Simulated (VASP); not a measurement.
# SiGe4 in VASP: further runs

The runs below take SiGe4 through single point, with PBE.

Everything below comes from runs of VASP 6.6.1. Logs are shortened: lines on timing, memory, paths and dates and some standing lists are left out, and cuts for length are marked.

### 1 The cell of the first run

The cell holds a slab with vacuum, 5 atoms: a = 4.074 Å, b = 4.074 Å, c = 19.856 Å, α = 90.00°, β = 90.00°, γ = 90.00°.

### 2 Single point, PBE

File INCAR:

```
SYSTEM = SiGe4
  ALGO = Normal
  DIPOL = 0.5 0.5 0.356
  EDIFF = 1E-7
  ENCUT = 520
  GGA = PE
  IDIPOL = 3
  ISIF = 2
  ISMEAR = 0
  LASPH = .True.
  LCHARG = .False.
  LDIPOL = .True.
  LREAL = .False.
  LWAVE = .False.
  NBANDS = 38
  NELM = 80
  PREC = Accurate
  SIGMA = 0.1
```

File KPOINTS:

```
k-points
0
Gamma
  7 7 1
  0 0 0
```

File POSCAR:

```
SiGe4
1.0
    4.0740542171      0.0000000000      0.0000000000
    0.0000000000      4.0740542171      0.0000000000
    0.0000000000      0.0000000000     19.8557569412
Ge Si
4 1
Direct
    0.0000000000      0.5000000000      0.2014529092
    0.0000000000      0.0000000000      0.2739958843
    0.5000000000      0.0000000000      0.3493666172
    0.5000000000      0.5000000000      0.4208228861
    0.5000000000      0.6250000000      0.5356431525
```

Potentials or basis: VASP PAW PBE potentials, release 64 (Ge_d, Si).

On the command line:

```bash
> cat potpaw_PBE.64/Ge_d/POTCAR potpaw_PBE.64/Si/POTCAR > POTCAR
> mpirun -np 1 vasp_std > vasp.out
```

OUTCAR:

```text
SYSTEM = SiGe4
   EDIFF = 1E-7
   ENCUT = 520
   GGA = PE
   ISIF = 2
   ISMEAR = 0
   LASPH = .True.
   LREAL = .False.
   NELM = 80
   PREC = Accurate

 ion  position               nearest neighbor table
   1  0.000  0.500  0.201-   2 2.49   2 2.49
   2  0.000  0.000  0.274-   1 2.49   1 2.49   3 2.53   3 2.53
   3  0.500  0.000  0.349-   4 2.48   4 2.48   2 2.53   2 2.53
   4  0.500  0.500  0.421-   5 2.34   3 2.48   3 2.48
   5  0.500  0.625  0.536-   4 2.34

  LATTYP: Found a simple tetragonal cell.
 ALAT       =     4.0740542171
 C/A-ratio  =     4.8737095490

  Lattice vectors:

 A1 = (   4.0740542171,   0.0000000000,   0.0000000000)
 A2 = (   0.0000000000,   4.0740542171,   0.0000000000)
 A3 = (   0.0000000000,   0.0000000000,  19.8557569412)

Analysis of symmetry for initial positions (statically):
=====================================================================
 Subroutine PRICEL returns:
 Original cell was already a primitive cell.

 Routine SETGRP: Setting up the symmetry group for a
 simple tetragonal supercell.

 Subroutine GETGRP returns: Found  2 space group operations
 (whereof  2 operations were pure point group operations)
 out of a pool of 16 trial point group operations.

The static configuration has the point symmetry C_1h.

Analysis of symmetry for dynamics (positions and initial velocities):
=====================================================================
 Subroutine PRICEL returns:
 Original cell was already a primitive cell.

 Routine SETGRP: Setting up the symmetry group for a
 simple tetragonal supercell.

 Subroutine GETGRP returns: Found  2 space group operations
 (whereof  2 operations were pure point group operations)
 out of a pool of 16 trial point group operations.

The dynamic configuration has the point symmetry C_1h.

 Subroutine INISYM returns: Found  2 space group operations
 (whereof  2 operations are pure point group operations),
 and found     1 'primitive' translations

----------------------------------------------------------------------------------------

                                     Primitive cell

  volume of cell :     329.5642

  direct lattice vectors                    reciprocal lattice vectors
     4.074054217  0.000000000  0.000000000     0.245455742  0.000000000  0.000000000
     0.000000000  4.074054217  0.000000000     0.000000000  0.245455742  0.000000000
     0.000000000  0.000000000 19.855756941     0.000000000  0.000000000  0.050363227

  length of vectors
     4.074054217  4.074054217 19.855756941     0.245455742  0.245455742  0.050363227

  position of ions in fractional coordinates (direct lattice)
     0.000000000  0.500000000  0.201452909
     0.000000000  0.000000000  0.273995884
     0.500000000  0.000000000  0.349366617
     0.500000000  0.500000000  0.420822886
     0.500000000  0.625000000  0.535643153

  ion indices of the primitive-cell ions
   primitive index   ion index
                 1           1
                 2           2
                 3           3
                 4           4
                 5           5

----------------------------------------------------------------------------------------

 KPOINTS: k-points

Automatic generation of k-mesh.
 Grid dimensions read from file:
 generate k-points for:    7    7    1

 Generating k-lattice:

  Cartesian coordinates                     Fractional coordinates (reciprocal lattice)
     0.035065106  0.000000000  0.000000000     0.142857143  0.000000000  0.000000000
     0.000000000  0.035065106  0.000000000     0.000000000  0.142857143  0.000000000
     0.000000000  0.000000000  0.050363227     0.000000000  0.000000000  1.000000000

  Length of vectors
     0.035065106  0.035065106  0.050363227

  Shift w.r.t. Gamma in fractional coordinates (k-lattice)
     0.000000000  0.000000000  0.000000000

 Subroutine IBZKPT returns following result:
 ===========================================

 Found     16 irreducible k-points:

 Following reciprocal coordinates:
            Coordinates               Weight
  0.000000  0.000000  0.000000      1.000000
  0.142857  0.000000  0.000000      2.000000
  0.000000  0.142857  0.000000      2.000000
  0.285714  0.000000  0.000000      2.000000
  0.000000  0.285714  0.000000      2.000000
  0.428571  0.000000  0.000000      2.000000
[... 8 lines left out ...]
 -0.285714  0.428571  0.000000      4.000000
  0.428571  0.428571  0.000000      4.000000
   k-points           NKPTS =     16   k-points in BZ     NKDIM =     16   number of bands    NBANDS=     38
   number of dos      NEDOS =    301   number of ions     NIONS =      5
   total plane-waves  NPLWV = 135000
   dimension x,y,z NGX =    30 NGY =   30 NGZ =  150
   dimension x,y,z NGXF=    60 NGYF=   60 NGZF=  300
   ions per type =               4   1
   NGX,Y,Z   is equivalent  to a cutoff of  12.24, 12.24, 12.56 a.u.
   NGXF,Y,Z  is equivalent  to a cutoff of  24.48, 24.48, 25.12 a.u.
 SYSTEM =  SiGe4
   PREC   = accura    normal or accurate (medium, high low for compatibility)
   ISTART =      0    job   : 0-new  1-cont  2-samecut
   ICHARG =      2    charge: 1-file 2-atom 10-const
   ISPIN  =      1    spin polarized calculation?
   LNONCOLLINEAR =      F non collinear calculations
   LSORBIT =      F    spin-orbit coupling
   LASPH  =      T    aspherical Exc in radial PAW
   ENCUT  =  520.0 eV  38.22 Ry    6.18 a.u.   7.58  7.58 36.92*2*pi/ulx,y,z
   NELM   =     80;   NELMIN=  2; NELMDL= -5     # of ELM steps
   EDIFF  = 0.1E-06   stopping-criterion for ELM
   LREAL  =      F    real-space projection
   EDIFFG = 0.1E-05   stopping-criterion for IOM
   NSW    =      0    number of steps for IOM
   IBRION =     -1    ionic relax: 0-MD 1-quasi-New 2-CG
   NFREE  =      0    steps in history (QN), initial steepest desc. (CG)
   ISIF   =      2    stress and relaxation
   ISYM   =      2    0-nonsym 1-usesym 2-fastsym
   POTIM  = 0.5000    time-step for ionic-motion
   TEBEG  =    0.0;   TEEND  =   0.0 temperature during run
   PSTRESS=    0.0 pullay stress
   NELECT =      60.0000    total number of electrons
   NUPDOWN=      -1.0000    fix difference up-down
   EMIN   =  10.00;   EMAX   =-10.00  energy-range for DOS
   EFERMI =   0.00;   METHOD = LEGACY
   ISMEAR =     0;   SIGMA  =   0.10  broadening in eV -4-tet -1-fermi 0-gaus
   EFERMI_NEDOS =   21; number of points for ismear=-14 and -15
   IALGO  =     38    algorithm
   IMIX   =      4    mixing-type and parameters
     AMIX     =   0.40;   BMIX     =  1.00
     AMIX_MAG =   1.60;   BMIX_MAG =  1.00
  volume/ion in A,a.u.               =      65.91       444.80
  Fermi-wavevector in a.u.,A,eV,Ry     =   0.927852  1.753385 11.713375  0.860909
  Thomas-Fermi vector in A             =   2.053966
   LORBIT       =      0    0 simple, 1 ext, 2 COOP (PROOUT), +10 PAW based schemes
   GGA     = PE    functional components
   LHFCALC =     F    Hartree Fock is set to
   AEXX    =    0.0000 exact exchange contribution
   IVDW    =     0    specifies the selected vdW correction
   LEPSILON=     F    determine dielectric tensor
   LRPA    =     F    only Hartree local field effects (RPA)
 non-spin polarized calculation
 Gauss-broadening in eV      SIGMA  =   0.10
  energy-cutoff  :      520.00
  volume of cell :      329.56
 maximum number of plane-waves:      8917
   NGX = 15   NGY = 15   NGZ = 73

 dipolmoment           0.000000      0.000000      0.073285 electrons x Angstroem

 number of electron      59.9999944 magnetization

 dipolmoment           0.000000      0.000000     -0.012559 electrons x Angstroem

 Free energy of the ion-electron system (eV)
  ---------------------------------------------------
  ext. energy  EPLUGINS =         0.00000000
  ---------------------------------------------------
  free energy    TOTEN  =       -19.14412054 eV

  energy without entropy =      -19.12901229  energy(sigma->0) =      -19.13656641

 E-fermi :  -1.6633     XC(G=0):  -4.5006

 val. band max:       -1.6682290350   @ k =   0.4286   0.0000   0.0000
 cond. band min:      -1.5598392222   @ k =   0.4286   0.4286   0.0000
 fundamental gap:      0.1083898128
 Fermi energy:        -1.6633149347

 k-point     1 :       0.0000    0.0000    0.0000
  band No.  band energies     occupation
      1     -26.0831      2.00000
      2     -26.0692      2.00000
      3     -26.0319      2.00000
      4     -26.0046      2.00000
      5     -25.9967      2.00000
      6     -25.9695      2.00000
[... 30 lines left out ...]
     37       2.4660      0.00000
     38       2.6149      0.00000

 k-point     2 :       0.1429    0.0000    0.0000
  band No.  band energies     occupation
      1     -26.0829      2.00000
      2     -26.0694      2.00000
      3     -26.0321      2.00000
      4     -26.0045      2.00000
      5     -25.9950      2.00000
      6     -25.9684      2.00000
[... 30 lines left out ...]
     37       2.6401      0.00000
     38       2.7613      0.00000

 k-point     3 :       0.0000    0.1429    0.0000
  band No.  band energies     occupation
      1     -26.0911      2.00000
      2     -26.0648      2.00000
      3     -26.0337      2.00000
      4     -26.0046      2.00000
      5     -25.9845      2.00000
      6     -25.9676      2.00000
[... 30 lines left out ...]
     37       2.0983      0.00000
     38       2.8826      0.00000

 k-point     4 :       0.2857    0.0000    0.0000
  band No.  band energies     occupation
      1     -26.0824      2.00000
      2     -26.0698      2.00000
      3     -26.0326      2.00000
      4     -26.0027      2.00000
      5     -25.9924      2.00000
      6     -25.9648      2.00000
[... 30 lines left out ...]
     37       3.0510      0.00000
     38       3.5684      0.00000
[... 375 lines left out ...]
      4     -26.0049      2.00000
      5     -25.9641      2.00000
      6     -25.9509      2.00000
[... 30 lines left out ...]
     37       2.7882      0.00000
     38       4.0389      0.00000

 k-point    15 :      -0.2857    0.4286    0.0000
  band No.  band energies     occupation
      1     -26.1061      2.00000
      2     -26.0474      2.00000
      3     -26.0373      2.00000
      4     -26.0075      2.00000
      5     -25.9687      2.00000
      6     -25.9560      2.00000
[... 30 lines left out ...]
     37       3.3326      0.00000
     38       3.9237      0.00000

 k-point    16 :       0.4286    0.4286    0.0000
  band No.  band energies     occupation
      1     -26.1057      2.00000
      2     -26.0481      2.00000
      3     -26.0368      2.00000
      4     -26.0076      2.00000
      5     -25.9683      2.00000
      6     -25.9488      2.00000
[... 30 lines left out ...]
     37       3.0159      0.00000
     38       3.4993      0.00000

------------------------ aborting loop because EDIFF is reached ----------------------------------------

 vacuum level on the upper side and lower side of the slab       (xc-potential included)        -0.190         0.003

  FORCE on cell =-STRESS in cart. coord.  units (eV):
  Direction    XX          YY          ZZ          XY          YZ          ZX
  --------------------------------------------------------------------------------------
  -------------------------------------------------------------------------------------
  Total       -3.5188490     -1.7123886      0.4060315      0.0000000     -0.2490453      0.0000000
  in kB      -17.1068935     -8.3247816      1.9739233      0.0000000     -1.2107342      0.0000000
  external PRESSURE =      -7.8192506 kB  Pullay stress =       0.0000000 kB

 VOLUME and BASIS-vectors are now :
 -----------------------------------------------------------------------------
  energy-cutoff  :      520.00
  volume of cell :      329.56
      direct lattice vectors                 reciprocal lattice vectors
     4.074054217  0.000000000  0.000000000     0.245455742  0.000000000  0.000000000
     0.000000000  4.074054217  0.000000000     0.000000000  0.245455742  0.000000000
     0.000000000  0.000000000 19.855756941     0.000000000  0.000000000  0.050363227

 POSITION                                       TOTAL-FORCE (eV/Angst)
 -----------------------------------------------------------------------------------
      0.00000      2.03703      4.00000         0.000000     -0.053559     -0.227746
      0.00000      0.00000      5.44040         0.000000      0.099111      0.224173
      2.03703      0.00000      6.93694         0.000000     -0.013639     -0.068791
      2.03703      2.03703      8.35576         0.000000      0.061572      0.072455
      2.03703      2.54628     10.63560         0.000000     -0.093486     -0.000090
 -----------------------------------------------------------------------------------
    total drift:                                0.000000     -0.000142      0.002565

  FREE ENERGIE OF THE ION-ELECTRON SYSTEM (eV)
  ---------------------------------------------------
  free  energy   TOTEN  =       -19.1441205387 eV

  energy  without entropy=      -19.1290122865  energy(sigma->0) =      -19.13656641

 vacuum level on the upper side and lower side of the slab         3.162         3.384
```

Run time: 3.5 min. Hardware: 1 thread of Intel Xeon Platinum 8488C (Sapphire Rapids), shared host; peak memory 0.43 GiB.

Results:

```
Free energy            : -19.1441 eV
Largest force          : 0.245 eV/Å
Band gap on the k mesh : zero (bands 30 and 31 overlap by 1.07 eV)
```

Forces in eV/Å, atoms in the order of the input:
```
Ge   0.000 -0.054 -0.228
Ge   0.000  0.099  0.224
Ge   0.000 -0.014 -0.069
Ge   0.000  0.062  0.072
Si   0.000 -0.093  0.000
```

Levels at points of the mesh, in eV from the Fermi level:
```
           k point  band 28  band 29  band 30  band 31  band 32  band 33
(0.00, 0.00, 0.00)    -0.53    -0.20     0.68     1.43     1.71     2.02
```

### 3 Single point, PBE

File INCAR:

```
SYSTEM = SiGe4
ALGO = Normal
DIPOL = 0.5 0.5 0.356
EDIFF = 1E-6
ENCUT = 520
GGA = PE
IDIPOL = 3
ISIF = 2
ISMEAR = 0
LASPH = .TRUE.
LCHARG = .TRUE.
LDIPOL = .TRUE.
LELF = .TRUE.
LREAL = .FALSE.
LVACPOTAV = .TRUE.
LVHAR = .TRUE.
LWAVE = .FALSE.
NBANDS = 38
NELM = 80
PREC = Accurate
SIGMA = 0.1
```

File KPOINTS:

```
k-points
0
G
  7 7 1
  0 0 0
```

Changes to POSCAR since step 2:

```diff
@@ -12,2 +12,2 @@
     0.5000000000      0.5000000000      0.4208228861
-    0.5000000000      0.6250000000      0.5356431525
+    0.6250000000      0.5000000000      0.5358414000
```

Potentials or basis: VASP PAW PBE potentials, release 64 (Ge_d, Si).

On the command line:

```bash
> cat potpaw_PBE.64/Ge_d/POTCAR potpaw_PBE.64/Si/POTCAR > POTCAR
> mpirun -np 1 vasp_std > vasp.out
```

Run time: 3.5 min. Hardware: 1 thread of Intel Xeon Platinum 8488C (Sapphire Rapids), shared host; peak memory 0.45 GiB.

Results (log left out):

| Property | Result |
| --- | --- |
| Free energy | -19.1928 eV |
| Largest force | 0.221 eV/Å |
| Band gap on the k mesh | zero (bands 30 and 31 overlap by 1.14 eV) |

Forces on the atoms (eV/Å):
```
Ge   0.048  0.000 -0.214
Ge  -0.017  0.000  0.220
Ge  -0.124  0.000 -0.039
Ge  -0.001  0.000  0.035
Si   0.094  0.000 -0.003
```

Levels at points of the mesh, in eV from the Fermi level:
```
           k point  band 26  band 27  band 28  band 29  band 30  band 31  band 32  band 33  band 34  band 35
(0.00, 0.00, 0.00)    -1.77    -1.48    -0.45    -0.25     0.78     1.72     1.84     1.85     1.92     2.12
```

The gap in the log of VASP goes by the Fermi energy; the results here count the filled bands.